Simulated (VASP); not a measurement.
**BiIr: single point with PBEsol**

Crystal: BiIr.

```xyz
2
Lattice="0.0000 2.7832 2.7832 2.7832 0.0000 2.7832 2.7832 2.7832 0.0000" Properties=species:S:1:pos:R:3 pbc="T T T"
Ir    2.7832    2.7832    2.7832
Bi    0.0000    0.0000    0.0000
```

* Program: VASP 6.6.1
* Task: single point
* Functional: PBEsol
* Potentials or basis: VASP PAW PBE potentials, release 64 (Ir, Bi_d)
* Cutoff: 520 eV
* k mesh: 10 × 10 × 10
* Occupations: gaussian, width 0.05 eV
* Spin: no spin polarisation

```yaml
Pressure: -1.7 GPa
Band_gap_on_the_k_mesh: zero (bands 12 and 13 overlap by 2.79 eV)
```

Levels at points of the mesh, in eV from the Fermi level:
| k point | band 9 | band 10 | band 11 | band 12 | band 13 | band 14 | band 15 | band 16 |
| --- | --- | --- | --- | --- | --- | --- | --- | --- |
| (0.00, 0.00, 0.00) | -2.01 | -1.73 | -1.73 | 1.94 | 1.94 | 1.94 | 3.88 | 7.54 |
| (0.50, 0.00, 0.00) | -3.82 | -1.27 | -1.27 | -0.92 | 4.28 | 5.93 | 5.93 | 6.66 |
| (0.50, 0.50, 0.00) | -1.33 | -1.00 | -1.00 | -0.85 | -0.85 | -0.34 | 1.54 | 8.52 |

Wall time 16 s on 1 thread of Intel(R) Xeon(R) 6975P-C (Granite Rapids) (shared host), peak memory 0.19 GiB.

Caveat: the PAW data sets were made with another functional, which shifts forces and pressure a little; spin-orbit coupling is left out, which moves the levels of the heavy elements.
